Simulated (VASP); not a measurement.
# Cu (Fm-3m) in VASP: single point with LDA

Aim: the single point of Cu with LDA.

Everything below comes from runs of VASP 6.6.1. Logs are shortened: lines on timing, memory, paths and dates and some standing lists are left out, and cuts for length are marked.

**1. The cell of the first run**

Symmetry: Fm-3m, No. 225, cubic system. The conventional cell has a = 3.615 Å, b = 3.615 Å, c = 3.615 Å, α = 90.00°, β = 90.00°, γ = 90.00°. Cu (site symmetry m-3m) has 12 Cu at 2.56 Å within 3.4 Å.

**2. Single point, LDA, collinear spin**

Input file INCAR:

```
PREC = Accurate ; ENCUT = 600
EDIFF = 1E-6 ; ISMEAR = -1
SIGMA = 0.05 ; LREAL = False
LASPH = True ; NELM = 200
ALGO = Normal ; ISIF = 2
LWAVE = False ; LCHARG = False
ISPIN = 2 ; MAGMOM = 1.2
LORBIT = 11 ; NUPDOWN = 1.2
LMAXMIX = 4 ; GGA = CA
NBANDS = 16 ; GGA_COMPAT = False
```

Input file KPOINTS:

```
Automatic mesh
0
Gamma
  16 16 16
```

Input file POSCAR:

```
Cu
1.0
    0.0000000000      1.8075000000      1.8075000000
    1.8075000000      0.0000000000      1.8075000000
    1.8075000000      1.8075000000      0.0000000000
Cu
1
Direct
    0.0000000000      0.0000000000      0.0000000000
```

Potentials or basis: VASP PAW LDA potentials, release 64 (Cu).

Run with:

```bash
cat potpaw_LDA.64/Cu/POTCAR > POTCAR
mpirun -np 1 vasp_std > vasp.out
```

OUTCAR:

```text
PREC = Accurate
   ENCUT = 600
   EDIFF = 1E-6
   ISMEAR = -1
   LREAL = False
   LASPH = True
   NELM = 200
   ISIF = 2
   ISPIN = 2
   LORBIT = 11
   NUPDOWN = 1.2
   GGA = CA

 ion  position               nearest neighbor table
   1  0.000  0.000  0.000-

  LATTYP: Found a face centered cubic cell.
 ALAT       =     3.6150000000

  Lattice vectors:

 A1 = (   0.0000000000,   1.8075000000,   1.8075000000)
 A2 = (   1.8075000000,   0.0000000000,   1.8075000000)
 A3 = (   1.8075000000,   1.8075000000,   0.0000000000)

Analysis of symmetry for initial positions (statically):
=====================================================================
 Subroutine PRICEL returns:
 Original cell was already a primitive cell.

 Routine SETGRP: Setting up the symmetry group for a
 face centered cubic supercell.

 Subroutine GETGRP returns: Found 48 space group operations
 (whereof 48 operations were pure point group operations)
 out of a pool of 48 trial point group operations.

The static configuration has the point symmetry O_h .

Analysis of symmetry for dynamics (positions and initial velocities):
=====================================================================
 Subroutine PRICEL returns:
 Original cell was already a primitive cell.

 Routine SETGRP: Setting up the symmetry group for a
 face centered cubic supercell.

 Subroutine GETGRP returns: Found 48 space group operations
 (whereof 48 operations were pure point group operations)
 out of a pool of 48 trial point group operations.

The dynamic configuration has the point symmetry O_h .

Analysis of structural, dynamic, and magnetic symmetry:
=====================================================================
 Subroutine PRICEL returns:
 Original cell was already a primitive cell.

 Routine SETGRP: Setting up the symmetry group for a
 face centered cubic supercell.

 Subroutine GETGRP returns: Found 48 space group operations
 (whereof 48 operations were pure point group operations)
 out of a pool of 48 trial point group operations.

The overall configuration has the point symmetry O_h .

 Subroutine INISYM returns: Found 48 space group operations
 (whereof 48 operations are pure point group operations),
 and found     1 'primitive' translations

----------------------------------------------------------------------------------------

                                     Primitive cell

  volume of cell :      11.8104

  direct lattice vectors                    reciprocal lattice vectors
     0.000000000  1.807500000  1.807500000    -0.276625173  0.276625173  0.276625173
     1.807500000  0.000000000  1.807500000     0.276625173 -0.276625173  0.276625173
     1.807500000  1.807500000  0.000000000     0.276625173  0.276625173 -0.276625173

  length of vectors
     2.556191014  2.556191014  2.556191014     0.479128854  0.479128854  0.479128854

  position of ions in fractional coordinates (direct lattice)
     0.000000000  0.000000000  0.000000000

  ion indices of the primitive-cell ions
   primitive index   ion index
                 1           1

----------------------------------------------------------------------------------------

 KPOINTS: Automatic mesh

Automatic generation of k-mesh.
 Grid dimensions read from file:
 generate k-points for:   16   16   16

 Generating k-lattice:

  Cartesian coordinates                     Fractional coordinates (reciprocal lattice)
    -0.017289073  0.017289073  0.017289073     0.062500000  0.000000000  0.000000000
     0.017289073 -0.017289073  0.017289073     0.000000000  0.062500000  0.000000000
     0.017289073  0.017289073 -0.017289073     0.000000000  0.000000000  0.062500000

  Length of vectors
     0.029945553  0.029945553  0.029945553

  Shift w.r.t. Gamma in fractional coordinates (k-lattice)
     0.000000000  0.000000000  0.000000000

 Subroutine IBZKPT returns following result:
 ===========================================

 Found    145 irreducible k-points:

 Following reciprocal coordinates:
            Coordinates               Weight
  0.000000  0.000000  0.000000      1.000000
  0.062500  0.000000  0.000000      8.000000
  0.125000  0.000000  0.000000      8.000000
  0.187500  0.000000  0.000000      8.000000
  0.250000  0.000000  0.000000      8.000000
  0.312500  0.000000  0.000000      8.000000
[... 16 lines left out ...]
 -0.125000  0.062500  0.000000     24.000000
 -0.062500  0.062500  0.000000     12.000000
 [... further k-points ...]
   k-points           NKPTS =    145   k-points in BZ     NKDIM =    145   number of bands    NBANDS=     16
   number of dos      NEDOS =    301   number of ions     NIONS =      1
   total plane-waves  NPLWV =   8000
   dimension x,y,z NGX =    20 NGY =   20 NGZ =   20
   dimension x,y,z NGXF=    40 NGYF=   40 NGZF=   40
   ions per type =               1
   NGX,Y,Z   is equivalent  to a cutoff of  13.01, 13.01, 13.01 a.u.
   NGXF,Y,Z  is equivalent  to a cutoff of  26.01, 26.01, 26.01 a.u.
 SYSTEM =  unknown system
   PREC   = accura    normal or accurate (medium, high low for compatibility)
   ISTART =      0    job   : 0-new  1-cont  2-samecut
   ICHARG =      2    charge: 1-file 2-atom 10-const
   ISPIN  =      2    spin polarized calculation?
   LNONCOLLINEAR =      F non collinear calculations
   LSORBIT =      F    spin-orbit coupling
   LASPH  =      T    aspherical Exc in radial PAW
   ENCUT  =  600.0 eV  44.10 Ry    6.64 a.u.   5.11  5.11  5.11*2*pi/ulx,y,z
   NELM   =    200;   NELMIN=  2; NELMDL= -5     # of ELM steps
   EDIFF  = 0.1E-05   stopping-criterion for ELM
   LREAL  =      F    real-space projection
   EDIFFG = 0.1E-04   stopping-criterion for IOM
   NSW    =      0    number of steps for IOM
   IBRION =     -1    ionic relax: 0-MD 1-quasi-New 2-CG
   NFREE  =      0    steps in history (QN), initial steepest desc. (CG)
   ISIF   =      2    stress and relaxation
   ISYM   =      2    0-nonsym 1-usesym 2-fastsym
   POTIM  = 0.5000    time-step for ionic-motion
   TEBEG  =    0.0;   TEEND  =   0.0 temperature during run
   PSTRESS=    0.0 pullay stress
   NELECT =      11.0000    total number of electrons
   NUPDOWN=       1.2000    fix difference up-down
   EMIN   =  10.00;   EMAX   =-10.00  energy-range for DOS
   EFERMI =   0.00;   METHOD = LEGACY
   ISMEAR =    -1;   SIGMA  =   0.05  broadening in eV -4-tet -1-fermi 0-gaus
   EFERMI_NEDOS =   21; number of points for ismear=-14 and -15
   IALGO  =     38    algorithm
   IMIX   =      4    mixing-type and parameters
     AMIX     =   0.40;   BMIX     =  1.00
     AMIX_MAG =   1.60;   BMIX_MAG =  1.00
  volume/ion in A,a.u.               =      11.81        79.70
  Fermi-wavevector in a.u.,A,eV,Ry     =   1.598763  3.021224 34.777078  2.556043
  Thomas-Fermi vector in A             =   2.696162
   LORBIT       =     11    0 simple, 1 ext, 2 COOP (PROOUT), +10 PAW based schemes
   GGA     = CA    functional components
   LHFCALC =     F    Hartree Fock is set to
   AEXX    =    0.0000 exact exchange contribution
   IVDW    =     0    specifies the selected vdW correction
   LEPSILON=     F    determine dielectric tensor
   LRPA    =     F    only Hartree local field effects (RPA)
 spin polarized calculation
  energy-cutoff  :      600.00
  volume of cell :       11.81
 maximum number of plane-waves:       411
   NGX = 11   NGY = 11   NGZ = 11

 number of electron      11.0000001 magnetization       1.2000000

 Free energy of the ion-electron system (eV)
  ---------------------------------------------------
  ext. energy  EPLUGINS =         0.00000000
  ---------------------------------------------------
  free energy    TOTEN  =        -2.59105664 eV

  energy without entropy =       -2.57145037  energy(sigma->0) =       -2.58125351

 E-fermi :   5.1998     XC(G=0): -13.1616

 val. band max:       11.5925348822   @ k =  -0.3125   0.4375   0.1875
 cond. band min:       5.2015575623   @ k =   0.5000   0.0000   0.0000
 fundamental gap:     -6.3909773199
 Fermi energy:        11.5943008815

 spin component 1

 k-point     1 :       0.0000    0.0000    0.0000
  band No.  band energies     occupation
      1      -2.3974      1.00000
      2       3.1093      1.00000
      3       3.1093      1.00000
      4       3.1093      1.00000
      5       3.9502      1.00000
      6       3.9502      1.00000
[... 8 lines left out ...]
     15      42.9968      0.00000
     16      42.9968      0.00000

 k-point     2 :       0.0625    0.0000    0.0000
  band No.  band energies     occupation
      1      -2.2554      1.00000
      2       3.0832      1.00000
      3       3.1350      1.00000
      4       3.1350      1.00000
      5       3.9406      1.00000
      6       3.9406      1.00000
[... 8 lines left out ...]
     15      41.4928      0.00000
     16      41.4928      0.00000

 k-point     3 :       0.1250    0.0000    0.0000
  band No.  band energies     occupation
      1      -1.8363      1.00000
      2       3.0160      1.00000
      3       3.1994      1.00000
      4       3.1994      1.00000
      5       3.9232      1.00000
      6       3.9232      1.00000
[... 8 lines left out ...]
     15      39.5102      0.00000
     16      41.9171      0.00000

 k-point     4 :       0.1875    0.0000    0.0000
  band No.  band energies     occupation
      1      -1.1660      1.00000
      2       2.9450      1.00000
      3       3.2634      1.00000
      4       3.2634      1.00000
      5       3.9338      1.00000
      6       3.9338      1.00000
[... 8 lines left out ...]
     15      39.0531      0.00000
     16      44.0530      0.00000
[... 324 lines left out ...]
 k-point    22 :      -0.1875    0.0625    0.0000
  band No.  band energies     occupation
      1      -0.7798      1.00000
      2       2.8858      1.00000
      3       3.2899      1.00000
      4       3.3128      1.00000
      5       3.8410      1.00000
      6       4.0742      1.00000
[... 8 lines left out ...]
     15      41.1449      0.00000
     16      45.5080      0.00000

 k-point    23 :      -0.1250    0.0625    0.0000
  band No.  band energies     occupation
      1      -1.5170      1.00000
      2       2.9531      1.00000
      3       3.2472      1.00000
      4       3.2546      1.00000
      5       3.8427      1.00000
      6       3.9936      1.00000
[... 8 lines left out ...]
     15      40.3390      0.00000
     16      43.6996      0.00000

 k-point    24 :      -0.0625    0.0625    0.0000
  band No.  band energies     occupation
      1      -2.0209      1.00000
      2       3.0338      1.00000
      3       3.1714      1.00000
      4       3.1869      1.00000
      5       3.8923      1.00000
      6       3.9630      1.00000
[... 8 lines left out ...]
     15      39.9565      0.00000
     16      42.4791      0.00000

 [... further k-points ...]

 spin component 2

 k-point     1 :       0.0000    0.0000    0.0000
  band No.  band energies     occupation
      1      -1.6088      1.00000
      2       3.8927      1.00000
      3       3.8927      1.00000
      4       3.8927      1.00000
      5       4.6413      0.99999
      6       4.6413      0.99999
[... 8 lines left out ...]
     15      43.7680      0.00000
     16      43.7680      0.00000

 k-point     2 :       0.0625    0.0000    0.0000
  band No.  band energies     occupation
      1      -1.4667      1.00000
      2       3.8666      1.00000
      3       3.9184      1.00000
      4       3.9184      1.00000
      5       4.6319      0.99999
      6       4.6319      0.99999
[... 8 lines left out ...]
     15      42.2669      0.00000
     16      42.2669      0.00000

 k-point     3 :       0.1250    0.0000    0.0000
  band No.  band energies     occupation
      1      -1.0474      1.00000
      2       3.7997      1.00000
      3       3.9815      1.00000
      4       3.9815      1.00000
      5       4.6164      0.99999
      6       4.6164      0.99999
[... 8 lines left out ...]
     15      40.2816      0.00000
     16      42.6998      0.00000

 k-point     4 :       0.1875    0.0000    0.0000
  band No.  band energies     occupation
      1      -0.3769      1.00000
      2       3.7291      1.00000
      3       4.0373      1.00000
      4       4.0373      1.00000
      5       4.6361      0.99999
      6       4.6361      0.99999
[... 8 lines left out ...]
     15      39.8292      0.00000
     16      44.8335      0.00000
[... 324 lines left out ...]
 k-point    22 :      -0.1875    0.0625    0.0000
  band No.  band energies     occupation
      1       0.0092      1.00000
      2       3.6701      1.00000
      3       4.0539      1.00000
      4       4.0838      1.00000
      5       4.5465      1.00000
      6       4.7875      0.99974
[... 8 lines left out ...]
     15      41.9338      0.00000
     16      46.2889      0.00000

 k-point    23 :      -0.1250    0.0625    0.0000
  band No.  band energies     occupation
      1      -0.7281      1.00000
      2       3.7367      1.00000
      3       4.0299      1.00000
      4       4.0321      1.00000
      5       4.5358      1.00000
      6       4.6921      0.99996
[... 8 lines left out ...]
     15      41.1233      0.00000
     16      44.4803      0.00000

 k-point    24 :      -0.0625    0.0625    0.0000
  band No.  band energies     occupation
      1      -1.2322      1.00000
      2       3.8173      1.00000
      3       3.9551      1.00000
      4       3.9696      1.00000
      5       4.5836      1.00000
      6       4.6554      0.99998
[... 8 lines left out ...]
     15      40.7295      0.00000
     16      43.2757      0.00000

 [... further k-points ...]

------------------------ aborting loop because EDIFF is reached ----------------------------------------

  FORCE on cell =-STRESS in cart. coord.  units (eV):
  Direction    XX          YY          ZZ          XY          YZ          ZX
  --------------------------------------------------------------------------------------
  -------------------------------------------------------------------------------------
  Total        0.5781735      0.5781735      0.5781735      0.0000000     -0.0000000      0.0000000
  in kB       78.4339073     78.4339073     78.4339073      0.0000000     -0.0000000      0.0000000
  external PRESSURE =      78.4339073 kB  Pullay stress =       0.0000000 kB

 VOLUME and BASIS-vectors are now :
 -----------------------------------------------------------------------------
  energy-cutoff  :      600.00
  volume of cell :       11.81
      direct lattice vectors                 reciprocal lattice vectors
     0.000000000  1.807500000  1.807500000    -0.276625173  0.276625173  0.276625173
     1.807500000  0.000000000  1.807500000     0.276625173 -0.276625173  0.276625173
     1.807500000  1.807500000  0.000000000     0.276625173  0.276625173 -0.276625173

 POSITION                                       TOTAL-FORCE (eV/Angst)
 -----------------------------------------------------------------------------------
      0.00000      0.00000      0.00000         0.000000      0.000000      0.000000
 -----------------------------------------------------------------------------------
    total drift:                                0.000000      0.000000      0.000000

  FREE ENERGIE OF THE ION-ELECTRON SYSTEM (eV)
  ---------------------------------------------------
  free  energy   TOTEN  =        -2.5910566422 eV

  energy  without entropy=       -2.5714503740  energy(sigma->0) =       -2.58125351

 total charge

# of ion       s       p       d       tot
------------------------------------------
    1        0.493   0.480   8.977   9.951

 magnetization (x)

# of ion       s       p       d       tot
------------------------------------------
    1        0.120   0.227   0.622   0.969
```

Wall time 56 s (1 thread of Intel Xeon (Emerald Rapids), shared host); peak memory 0.16 GiB.

What came out:

```yaml
Free_energy: -2.5911 eV
Pressure: 7.8 GPa
Net_moment: 1.20 μB per cell
Site_moments: Cu +0.97 μB
Valence_electrons_inside_the_program's_atomic_spheres: Cu 9.95
```

Caveat: the cell stands under pressure; the total moment is fixed, so each spin has its own Fermi level and the state may be an excited one.
